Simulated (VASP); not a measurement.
# KC in VASP: further runs

KC is run at these levels: PBE; tasks: single point, relaxation of cell and atoms.

All numbers are computed with VASP 6.6.1; they aren't measurements. Logs are shortened: lines on timing, memory, paths and dates and some standing lists are left out, and cuts for length are marked.

## (1) The cell of the first run

The typed cell holds 8 atoms: a = 4.088 Å, b = 4.088 Å, c = 8.890 Å, α = 90.00°, β = 90.00°, γ = 90.00°.

The cell was generated, and may not be a known phase.

## (2) Single point, PBE

INCAR

```
SYSTEM = KC
ALGO     = Normal         ! electronic algorithm
EDIFF    = 1E-6           ! SCF threshold, eV
ENCUT    = 600            ! plane-wave cutoff, eV
GGA      = PE             ! functional
GGA_COMPAT= .False.      
ISIF     = 2              ! what is computed and relaxed
ISMEAR   = 0              ! smearing method
LASPH    = .True.         ! aspherical terms in the spheres
LCHARG   = .False.        ! write CHGCAR
LREAL    = .False.        ! projectors in reciprocal space
LWAVE    = .False.        ! write WAVECAR
NBANDS   = 36             ! bands
NELM     = 120            ! most SCF steps
PREC     = Accurate       ! precision mode
SIGMA    = 0.2            ! smearing width, eV
```

KPOINTS

```
k-points
0
Gamma
  3 3 2
  0 0 0
```

POSCAR

```
KC
1.0
    4.0879173107      0.0000000000      0.0000000000
    0.0000000000      4.0879173107      0.0000000000
    0.0000000000      0.0000000000      8.8895219931
K C
4 4
Direct
    0.0000000000      0.5000000000      0.7312656401
    0.5000000000      0.0000000000      0.7312656401
    0.5000000000      0.0000000000      0.2687343599
    0.0000000000      0.5000000000      0.2687343599
    0.2498140803      0.7498140803      0.0000000000
    0.7501859197      0.2501859197      0.0000000000
    0.2501859197      0.2498140803      0.0000000000
    0.7498140803      0.7501859197      0.0000000000
```

Potentials or basis: VASP PAW PBE potentials, release 64 (K_sv, C).

Command:

```
> cat potpaw_PBE.64/K_sv/POTCAR potpaw_PBE.64/C/POTCAR > POTCAR
> mpirun -np 1 vasp_std > vasp.out
```

OUTCAR:

```text
SYSTEM = KC
   EDIFF = 1E-6
   ENCUT = 600
   GGA = PE
   ISIF = 2
   ISMEAR = 0
   LASPH = .True.
   LREAL = .False.
   NELM = 120
   PREC = Accurate

 ion  position               nearest neighbor table
   1  0.000  0.500  0.731-   5 2.79   6 2.79   7 2.79   8 2.79   2 2.89   2 2.89   2 2.89   2 2.89

   2  0.500  0.000  0.731-   7 2.79   8 2.79   5 2.79   6 2.79   1 2.89   1 2.89   1 2.89   1 2.89

   3  0.500  0.000  0.269-   7 2.79   8 2.79   5 2.79   6 2.79   4 2.89   4 2.89   4 2.89   4 2.89

   4  0.000  0.500  0.269-   5 2.79   6 2.79   7 2.79   8 2.79   3 2.89   3 2.89   3 2.89   3 2.89

   5  0.250  0.750  0.000-   7 2.04   8 2.04   7 2.04   8 2.04   1 2.79   4 2.79   3 2.79   2 2.79

   6  0.750  0.250  0.000-   7 2.04   8 2.04   8 2.04   7 2.04   1 2.79   4 2.79   3 2.79   2 2.79

   7  0.250  0.250  0.000-   5 2.04   6 2.04   5 2.04   6 2.04   2 2.79   3 2.79   1 2.79   4 2.79

   8  0.750  0.750  0.000-   5 2.04   6 2.04   6 2.04   5 2.04   2 2.79   3 2.79   1 2.79   4 2.79

  LATTYP: Found a simple tetragonal cell.
 ALAT       =     4.0879173107
 C/A-ratio  =     2.1745845910

  Lattice vectors:

 A1 = (   4.0879173107,   0.0000000000,   0.0000000000)
 A2 = (   0.0000000000,   4.0879173107,   0.0000000000)
 A3 = (   0.0000000000,   0.0000000000,   8.8895219931)

Analysis of symmetry for initial positions (statically):
=====================================================================
 Subroutine PRICEL returns:
 Original cell was already a primitive cell.

 Routine SETGRP: Setting up the symmetry group for a
 simple tetragonal supercell.

 Subroutine GETGRP returns: Found 16 space group operations
 (whereof  8 operations were pure point group operations)
 out of a pool of 16 trial point group operations.

The static configuration has the point symmetry C_4h.
 The point group associated with its full space group is D_4h.

Analysis of symmetry for dynamics (positions and initial velocities):
=====================================================================
 Subroutine PRICEL returns:
 Original cell was already a primitive cell.

 Routine SETGRP: Setting up the symmetry group for a
 simple tetragonal supercell.

 Subroutine GETGRP returns: Found 16 space group operations
 (whereof  8 operations were pure point group operations)
 out of a pool of 16 trial point group operations.

The dynamic configuration has the point symmetry C_4h.
 The point group associated with its full space group is D_4h.

 Subroutine INISYM returns: Found 16 space group operations
 (whereof  8 operations are pure point group operations),
 and found     1 'primitive' translations

----------------------------------------------------------------------------------------

                                     Primitive cell

  volume of cell :     148.5534

  direct lattice vectors                    reciprocal lattice vectors
     4.087917311  0.000000000  0.000000000     0.244623343  0.000000000  0.000000000
     0.000000000  4.087917311  0.000000000     0.000000000  0.244623343  0.000000000
     0.000000000  0.000000000  8.889521993     0.000000000  0.000000000  0.112491988

  length of vectors
     4.087917311  4.087917311  8.889521993     0.244623343  0.244623343  0.112491988

  position of ions in fractional coordinates (direct lattice)
     0.000000000  0.500000000  0.731265640
     0.500000000  0.000000000  0.731265640
     0.500000000  0.000000000  0.268734360
     0.000000000  0.500000000  0.268734360
     0.249814080  0.749814080  0.000000000
     0.750185920  0.250185920  0.000000000
     0.250185920  0.249814080  0.000000000
     0.749814080  0.750185920  0.000000000

  ion indices of the primitive-cell ions
   primitive index   ion index
                 1           1
                 2           2
                 3           3
                 4           4
                 5           5
                 6           6
                 7           7
                 8           8

----------------------------------------------------------------------------------------

 KPOINTS: k-points

Automatic generation of k-mesh.
 Grid dimensions read from file:
 generate k-points for:    3    3    2

 Generating k-lattice:

  Cartesian coordinates                     Fractional coordinates (reciprocal lattice)
     0.081541114  0.000000000  0.000000000     0.333333333  0.000000000  0.000000000
     0.000000000  0.081541114  0.000000000     0.000000000  0.333333333  0.000000000
     0.000000000  0.000000000  0.056245994     0.000000000  0.000000000  0.500000000

  Length of vectors
     0.081541114  0.081541114  0.056245994

  Shift w.r.t. Gamma in fractional coordinates (k-lattice)
     0.000000000  0.000000000  0.000000000

 Subroutine IBZKPT returns following result:
 ===========================================

 Found      6 irreducible k-points:

 Following reciprocal coordinates:
            Coordinates               Weight
  0.000000  0.000000  0.000000      1.000000
  0.333333  0.000000  0.000000      4.000000
  0.333333  0.333333  0.000000      4.000000
  0.000000  0.000000  0.500000      1.000000
  0.333333  0.000000  0.500000      4.000000
  0.333333  0.333333  0.500000      4.000000
   k-points           NKPTS =      6   k-points in BZ     NKDIM =      6   number of bands    NBANDS=     36
   number of dos      NEDOS =    301   number of ions     NIONS =      8
   total plane-waves  NPLWV =  93312
   dimension x,y,z NGX =    36 NGY =   36 NGZ =   72
   dimension x,y,z NGXF=    72 NGYF=   72 NGZF=  144
   ions per type =               4   4
   NGX,Y,Z   is equivalent  to a cutoff of  14.64, 14.64, 13.46 a.u.
   NGXF,Y,Z  is equivalent  to a cutoff of  29.28, 29.28, 26.93 a.u.
 SYSTEM =  KC
   PREC   = accura    normal or accurate (medium, high low for compatibility)
   ISTART =      0    job   : 0-new  1-cont  2-samecut
   ICHARG =      2    charge: 1-file 2-atom 10-const
   ISPIN  =      1    spin polarized calculation?
   LNONCOLLINEAR =      F non collinear calculations
   LSORBIT =      F    spin-orbit coupling
   LASPH  =      T    aspherical Exc in radial PAW
   ENCUT  =  600.0 eV  44.10 Ry    6.64 a.u.   8.16  8.16 17.75*2*pi/ulx,y,z
   NELM   =    120;   NELMIN=  2; NELMDL= -5     # of ELM steps
   EDIFF  = 0.1E-05   stopping-criterion for ELM
   LREAL  =      F    real-space projection
   EDIFFG = 0.1E-04   stopping-criterion for IOM
   NSW    =      0    number of steps for IOM
   IBRION =     -1    ionic relax: 0-MD 1-quasi-New 2-CG
   NFREE  =      0    steps in history (QN), initial steepest desc. (CG)
   ISIF   =      2    stress and relaxation
   ISYM   =      2    0-nonsym 1-usesym 2-fastsym
   POTIM  = 0.5000    time-step for ionic-motion
   TEBEG  =    0.0;   TEEND  =   0.0 temperature during run
   PSTRESS=    0.0 pullay stress
   NELECT =      52.0000    total number of electrons
   NUPDOWN=      -1.0000    fix difference up-down
   EMIN   =  10.00;   EMAX   =-10.00  energy-range for DOS
   EFERMI =   0.00;   METHOD = LEGACY
   ISMEAR =     0;   SIGMA  =   0.20  broadening in eV -4-tet -1-fermi 0-gaus
   EFERMI_NEDOS =   21; number of points for ismear=-14 and -15
   IALGO  =     38    algorithm
   IMIX   =      4    mixing-type and parameters
     AMIX     =   0.40;   BMIX     =  1.00
     AMIX_MAG =   1.60;   BMIX_MAG =  1.00
  volume/ion in A,a.u.               =      18.57       125.31
  Fermi-wavevector in a.u.,A,eV,Ry     =   1.153759  2.180288 18.111527  1.331160
  Thomas-Fermi vector in A             =   2.290401
   LORBIT       =      0    0 simple, 1 ext, 2 COOP (PROOUT), +10 PAW based schemes
   GGA     = PE    functional components
   LHFCALC =     F    Hartree Fock is set to
   AEXX    =    0.0000 exact exchange contribution
   IVDW    =     0    specifies the selected vdW correction
   LEPSILON=     F    determine dielectric tensor
   LRPA    =     F    only Hartree local field effects (RPA)
 non-spin polarized calculation
 Gauss-broadening in eV      SIGMA  =   0.20
  energy-cutoff  :      600.00
  volume of cell :      148.55
 maximum number of plane-waves:      4991
 NGX is ok and might be reduce to    36

 number of electron      52.0000002 magnetization

 Free energy of the ion-electron system (eV)
  ---------------------------------------------------
  ext. energy  EPLUGINS =         0.00000000
  ---------------------------------------------------
  free energy    TOTEN  =       -23.91512891 eV

  energy without entropy =      -23.81813183  energy(sigma->0) =      -23.86663037

 E-fermi :   2.9312     XC(G=0):  -9.1512

 val. band max:        2.9101022187   @ k =   0.0000   0.0000   0.5000
 cond. band min:       2.9533907886   @ k =   0.0000   0.0000   0.0000
 fundamental gap:      0.0432885699
 Fermi energy:         2.9311984512

 k-point     1 :       0.0000    0.0000    0.0000
  band No.  band energies     occupation
      1     -29.2954      2.00000
      2     -29.2886      2.00000
      3     -28.6344      2.00000
      4     -28.6304      2.00000
      5     -13.4436      2.00000
      6     -13.4436      2.00000
[... 28 lines left out ...]
     35       7.0043      0.00000
     36       7.0043      0.00000

 k-point     2 :       0.3333    0.0000    0.0000
  band No.  band energies     occupation
      1     -29.1322      2.00000
      2     -29.1262      2.00000
      3     -28.8015      2.00000
      4     -28.7968      2.00000
      5     -13.1585      2.00000
      6     -13.1322      2.00000
[... 28 lines left out ...]
     35       7.5852      0.00000
     36       7.6305      0.00000

 k-point     3 :       0.3333    0.3333    0.0000
  band No.  band energies     occupation
      1     -29.0419      2.00000
      2     -29.0363      2.00000
      3     -28.8760      2.00000
      4     -28.8712      2.00000
      5     -13.7547      2.00000
      6     -13.7242      2.00000
[... 28 lines left out ...]
     35       7.0513      0.00000
     36       7.4362      0.00000

 k-point     4 :       0.0000    0.0000    0.5000
  band No.  band energies     occupation
      1     -29.2936      2.00000
      2     -29.2905      2.00000
      3     -28.6335      2.00000
      4     -28.6313      2.00000
      5     -13.4349      2.00000
      6     -13.4349      2.00000
[... 28 lines left out ...]
     35       7.6437      0.00000
     36       7.6437      0.00000

 k-point     5 :       0.3333    0.0000    0.5000
  band No.  band energies     occupation
      1     -29.1306      2.00000
      2     -29.1277      2.00000
      3     -28.8004      2.00000
      4     -28.7979      2.00000
      5     -13.1493      2.00000
      6     -13.1419      2.00000
[... 28 lines left out ...]
     35       7.5359      0.00000
     36       7.7479      0.00000

 k-point     6 :       0.3333    0.3333    0.5000
  band No.  band energies     occupation
      1     -29.0405      2.00000
      2     -29.0377      2.00000
      3     -28.8749      2.00000
      4     -28.8723      2.00000
      5     -13.7423      2.00000
      6     -13.7367      2.00000
[... 28 lines left out ...]
     35       7.2782      0.00000
     36       7.4308      0.00000

------------------------ aborting loop because EDIFF is reached ----------------------------------------

  FORCE on cell =-STRESS in cart. coord.  units (eV):
  Direction    XX          YY          ZZ          XY          YZ          ZX
  --------------------------------------------------------------------------------------
  -------------------------------------------------------------------------------------
  Total        0.6700673      0.6700673      0.7120828      0.0000000      0.0000000     -0.0000000
  in kB        7.2268059      7.2268059      7.6799515      0.0000000      0.0000000     -0.0000000
  external PRESSURE =       7.3778545 kB  Pullay stress =       0.0000000 kB

 VOLUME and BASIS-vectors are now :
 -----------------------------------------------------------------------------
  energy-cutoff  :      600.00
  volume of cell :      148.55
      direct lattice vectors                 reciprocal lattice vectors
     4.087917311  0.000000000  0.000000000     0.244623343  0.000000000  0.000000000
     0.000000000  4.087917311  0.000000000     0.000000000  0.244623343  0.000000000
     0.000000000  0.000000000  8.889521993     0.000000000  0.000000000  0.112491988

 POSITION                                       TOTAL-FORCE (eV/Angst)
 -----------------------------------------------------------------------------------
      0.00000      2.04396      6.50060         0.000000      0.000000      0.016480
      2.04396      0.00000      6.50060         0.000000      0.000000      0.016480
      2.04396      0.00000      2.38892         0.000000      0.000000     -0.016480
      0.00000      2.04396      2.38892         0.000000      0.000000     -0.016480
      1.02122      3.06518      0.00000         0.006341      0.006341     -0.000000
      3.06670      1.02274      0.00000        -0.006341     -0.006341     -0.000000
      1.02274      1.02122      0.00000        -0.006341      0.006341      0.000000
      3.06518      3.06670      0.00000         0.006341     -0.006341     -0.000000
 -----------------------------------------------------------------------------------
    total drift:                                0.000000      0.000000      0.000000

  FREE ENERGIE OF THE ION-ELECTRON SYSTEM (eV)
  ---------------------------------------------------
  free  energy   TOTEN  =       -23.9151289112 eV

  energy  without entropy=      -23.8181318308  energy(sigma->0) =      -23.86663037
```

Run time: 73 s. Hardware: 1 thread of Intel Xeon (Emerald Rapids), shared host; peak memory 0.29 GiB.

Results:

* Free energy: -23.9151 eV
* Pressure: 0.7 GPa
* Largest force: 0.016 eV/Å
* Band gap on the k mesh: zero (bands 26 and 27 overlap by 0.13 eV)

Forces in eV/Å, atoms in the order of the input:
```
K    0.000  0.000  0.016
K    0.000  0.000  0.016
K    0.000  0.000 -0.016
K    0.000  0.000 -0.016
C    0.006  0.006  0.000
C   -0.006 -0.006  0.000
C   -0.006  0.006  0.000
C    0.006 -0.006  0.000
```

Caveat: the k points lie up to 0.51 Å⁻¹ apart.

## (3) Relaxation of cell and atoms, PBE

INCAR

```
  ALGO = Normal
  EDIFF = 1E-7
  EDIFFG = -0.08
  ENCUT = 600
  GGA = PE
  GGA_COMPAT = False
  IBRION = 2
  ISIF = 3
  ISMEAR = 0
  LASPH = True
  LCHARG = False
  LREAL = False
  LWAVE = False
  NELM = 120
  NELMIN = 4
  NSW = 36
  PREC = Accurate
  SIGMA = 0.2
```

KPOINTS

```
k-points
0
Gamma
  6 6 5
```

POSCAR

```
KC
1.0
    3.4618207800      0.0000000000      0.0000000000
    0.0000000000      3.4618207800      0.0000000000
    0.0000000000      0.0000000000      4.0397825400
K C
1 1
Direct
    0.5000000000      0.5000000000      0.5000000000
    0.0000000000      0.0000000000      0.0000000000
```

Potentials or basis: VASP PAW PBE potentials, release 64 (K_sv, C).

Command:

```
> cat potpaw_PBE.64/K_sv/POTCAR potpaw_PBE.64/C/POTCAR > POTCAR
> mpirun -np 1 vasp_std > vasp.out
```

It took 47 s on 1 thread of Intel Xeon 8481C, shared host; peak memory 0.18 GiB.

Results (log left out):

```
Free energy                           : -5.2140 eV
Relaxed volume                        : 20.45 Å³/atom
Relaxed cell                          : a = 3.308 Å, b = 3.308 Å, c = 3.736 Å, α = 90.00°, β = 90.00°, γ = 90.00°
Space group after relaxing (to 0.1 Å) : P4/mmm (No. 123)
Energy gained by relaxing             : 46.4 meV/atom
Ionic steps                           : 4
Pressure after relaxing               : 0.2 GPa
Band gap on the k mesh                : zero (an odd number of electrons rules out a gap without spin polarisation)
```

Stress tensor (GPa, compression positive):
```
 0.38  0.00  0.00
 0.00  0.38  0.00
 0.00  0.00 -0.28
```

The path:
```csv
step,energy change (eV),largest force (eV/Å),pressure (GPa),volume (Å³)
1,0.0000,0.0000,-3.21,48.41
2,-0.0606,0.0000,-2.13,45.09
3,-0.0916,0.0000,-0.41,41.74
4,-0.0928,0.0000,0.16,40.90
```

Final structure:
```cif
data_structure
_symmetry_space_group_name_H-M 'P 1'
_symmetry_Int_Tables_number 1
_cell_length_a 3.3084
_cell_length_b 3.3084
_cell_length_c 3.7363
_cell_angle_alpha 90.000
_cell_angle_beta 90.000
_cell_angle_gamma 90.000
_cell_volume 40.90
loop_
_atom_site_label
_atom_site_type_symbol
_atom_site_fract_x
_atom_site_fract_y
_atom_site_fract_z
_atom_site_occupancy
K1 K 0.50000 0.50000 0.50000 1
C1 C 0.00000 0.00000 0.00000 1
```

Levels at points of the mesh, in eV from the Fermi level:
| k point | band 3 | band 4 | band 5 | band 6 | band 7 | band 8 | band 9 | band 10 |
| --- | --- | --- | --- | --- | --- | --- | --- | --- |
| (0.00, 0.00, 0.00) | -12.40 | -12.40 | -8.99 | 0.68 | 1.47 | 1.47 | 4.75 | 5.51 |
| (0.50, 0.00, 0.00) | -12.47 | -12.31 | -7.81 | -1.71 | 0.42 | 1.44 | 6.57 | 8.98 |
| (0.50, 0.50, 0.00) | -13.12 | -12.38 | -7.78 | -0.44 | -0.44 | 1.12 | 5.80 | 6.14 |

Caveat: the volume moved by over 15 % at a fixed basis, so the end points are rough; an odd number of electrons without spin polarisation forces a metal; a magnetic or distorted state may lie lower.

(Continued in part 2 of 2.)

The gap in the log of VASP goes by the Fermi energy; the results here count the filled bands.